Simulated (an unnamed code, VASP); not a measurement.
# NiSb in VASP and in the unnamed code

Contents of POSCAR:

```
NiSb
1.0
    4.0580431739      0.0000000000      0.0000000000
   -2.0290215869      3.5143684783      0.0000000000
    0.0000000000      0.0000000000      5.3557148603
Sb Ni
2 2
Direct
    0.3333333333      0.6666666667      0.2500000000
    0.6666666667      0.3333333333      0.7500000000
    0.0000000000      0.0000000000      0.0000000000
    0.0000000000      0.0000000000      0.5000000000
```

The input INCAR.step1:

```
SYSTEM = NiSb
PREC     = Accurate       ! precision mode
ENCUT    = 600            ! plane-wave cutoff, eV
ISMEAR   = 0              ! smearing method
SIGMA    = 0.1            ! smearing width, eV
LREAL    = .FALSE.        ! projectors in reciprocal space
LASPH    = .TRUE.         ! aspherical terms in the spheres
NELM     = 80             ! most SCF steps
GGA      = PE             ! functional
ALGO     = Normal         ! electronic algorithm
EDIFF    = 1E-4           ! SCF threshold, eV
LWAVE    = .TRUE.         ! write WAVECAR
LCHARG   = .FALSE.        ! write CHGCAR
```

Contents of INCAR.step2:

```
SYSTEM = NiSb
PREC     = Accurate       ! precision mode
ENCUT    = 600            ! plane-wave cutoff, eV
EDIFF    = 1E-6           ! SCF threshold, eV
ISMEAR   = 0              ! smearing method
SIGMA    = 0.1            ! smearing width, eV
LREAL    = .FALSE.        ! projectors in reciprocal space
LASPH    = .TRUE.         ! aspherical terms in the spheres
NELM     = 80             ! most SCF steps
ALGO     = Normal         ! electronic algorithm
ISIF     = 3              ! what is computed and relaxed
LWAVE    = .FALSE.        ! write WAVECAR
LCHARG   = .FALSE.        ! write CHGCAR
METAGGA  = R2SCAN         ! meta-GGA
LMIXTAU  = .TRUE.       
IBRION   = 2              ! ionic algorithm
NSW      = 80             ! ionic steps
EDIFFG   = -0.05          ! ionic threshold
ISTART   = 1
```

The input KPOINTS:

```
Automatic mesh
0
G
  6 6 4
  0 0 0
```

Input for the unnamed code:

```yaml
crystal:
  lattice:
    - [4.0580431739, 0.0, 0.0]
    - [-2.0290215869, 3.5143684783, 0.0]
    - [0.0, 0.0, 5.3557148603]
  atoms:
    - { symbol: Sb, position: [0.3333333333, 0.6666666667, 0.25] }
    - { symbol: Sb, position: [0.6666666667, 0.3333333333, 0.75] }
    - { symbol: Ni, position: [0.0, 0.0, 0.0] }
    - { symbol: Ni, position: [0.0, 0.0, 0.5] }
basis:
  ecutwfc: 500
kpoints:
  mp_grid: { grid: [6, 6, 4] }
hamiltonian:
  xc: r2scan
scf:
  occupations: { method: gaussian, width: 0.1 }
output:
  forces: true
  stress: true
  eigenvalues: true
relax:
  adjacent_minimum: "off"
  f_tol: 0.05
  max_steps: 60
  cell: { stress_tol: 0.5 }
```

Alike in both runs: task relaxation of cell and atoms; functional r2SCAN; k mesh 6 × 6 × 4; occupations gaussian, width 0.1 eV; no spin polarisation.

|  | VASP | unnamed code |
| --- | --- | --- |
| version | VASP 6.6.1 | unnamed code |
| potentials or method | VASP PAW PBE potentials, release 64 (Sb, Ni) | scalar-relativistic, plane waves, PAW |
| plane-wave cutoff (eV) | 600 | 500 |
| valence electrons in the cell | 30 | 66 |

The unnamed code gave:

```
gap on the k mesh at the Fermi level, each at its own relaxed structure (eV)  : none
relaxed volume (Å³/atom)                                                      : 17.17
relaxed length of the cell vector where the two differ most in proportion (Å) : 3.926
```

Problem. Estimate VASP's values.

Solution. gap on the k mesh at the Fermi level, each at its own relaxed structure (eV): none; relaxed volume (Å³/atom): 17.13; relaxed length of the cell vector where the two differ most in proportion (Å): 3.918.

VASP's potentials were made for PBE, not for r2SCAN. A gap of «none» marks a metal or a gap that the smearing closes. VASP's potentials hold 30 valence electrons a cell and the unnamed code's 66, so a difference there can come from the potentials and not from the codes.

Neither program's run includes spin-orbit coupling.

Time and hardware:

|  | VASP | unnamed code |
| --- | --- | --- |
| wall time | not given | 43 s |
| run on | 1 core | 1 thread |
| processor | Intel Xeon 6975P-C (Granite Rapids) | Arm Neoverse V2 |
| launch command | `mpirun -np 1 vasp_std > vasp.out` | `dft run input.yaml --threads 1 --pin off --max-ram 2560MiB --backend cpu --events-out ev --progress --plain --runs-dir out` |

Each run was timed once on a shared host, so it is rough. The unnamed code's time covers its whole relaxation, of 5 steps. The unnamed code was a development build. These times show the scale of the cost.
